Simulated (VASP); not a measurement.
Write the native input for VASP 6.6.1 that does the following.

| Item | Value |
| --- | --- |
| Task | relaxation of cell and atoms |
| Functional | PBE |
| Potentials or basis | VASP PAW PBE potentials, release 64 (Al, In_d, N) |
| Cutoff | 600 eV |
| k mesh | 4 × 4 × 4 |
| Occupations | gaussian, width 0.1 eV |
| Spin | no spin polarisation |
| Dipole correction | no |
| Further INCAR settings | ALGO = Normal; EDIFF = 1e-07; IBRION = 2; EDIFFG = -0.04; NSW = 90; ISIF = 3 |

The structure of Al3InN4 lies in POSCAR:

```
Al3InN4
1.0
    4.8417994600      0.0000000000      0.0000000000
    0.0000000000      4.8417994600      0.0000000000
    0.0000000000      0.0000000000      4.8417994600
Al In N
3 1 4
Direct
    0.0000000000      0.5000000000      0.0000000000
    0.5000000000      0.0000000000      0.0000000000
    0.0000000000      0.0000000000      0.5000000000
    0.5000000000      0.5000000000      0.5000000000
    0.0000000000      0.0000000000      0.0000000000
    0.5000000000      0.0000000000      0.5000000000
    0.0000000000      0.5000000000      0.5000000000
    0.5000000000      0.5000000000      0.0000000000
```

These files were run (other wordings do the same):

INCAR

```
SYSTEM = Al3InN4
PREC     = Accurate       ! precision mode
ENCUT    = 600            ! plane-wave cutoff, eV
EDIFF    = 1E-7           ! SCF threshold, eV
ISMEAR   = 0              ! smearing method
SIGMA    = 0.1            ! smearing width, eV
LREAL    = .FALSE.        ! projectors in reciprocal space
LASPH    = .TRUE.         ! aspherical terms in the spheres
NELM     = 120            ! most SCF steps
ALGO     = Normal         ! electronic algorithm
ISIF     = 3              ! what is computed and relaxed
LWAVE    = .FALSE.        ! write WAVECAR
LCHARG   = .FALSE.        ! write CHGCAR
GGA      = PE             ! functional
IBRION   = 2              ! ionic algorithm
NSW      = 90             ! ionic steps
EDIFFG   = -0.04          ! ionic threshold
GGA_COMPAT= .FALSE.      
NELMIN   = 4
```

KPOINTS

```
regular mesh
0
G
  4 4 4
  0 0 0
```

Potentials or basis: VASP PAW PBE potentials, release 64 (Al, In_d, N).

Run with:

```sh
$ cat potpaw_PBE.64/Al/POTCAR potpaw_PBE.64/In_d/POTCAR potpaw_PBE.64/N/POTCAR > POTCAR
$ mpirun -np 1 vasp_std > vasp.out
```

It gave:

| Property | Result |
| --- | --- |
| Relaxed volume | 9.85 Å³/atom |
| Relaxed cell | a = 4.288 Å, b = 4.288 Å, c = 4.288 Å, α = 90.00°, β = 90.00°, γ = 90.00° |
| Space group after relaxing (to 0.1 Å) | Pm-3m (No. 221) |
| Energy gained by relaxing | 680.5 meV/atom |
| Ionic steps | 3 |
| Pressure after relaxing | -0.4 GPa |
| Band gap on the k mesh | 1.84 eV (least direct gap 3.05 eV) |

Caveat: the volume moved by over 15 % at a fixed basis, so the end points are rough; spin-orbit coupling is left out, which moves the levels of the heavy elements.

Run time: 3.3 min on 1 thread of Intel Xeon 8259CL (shared host), peak memory 0.27 GiB.
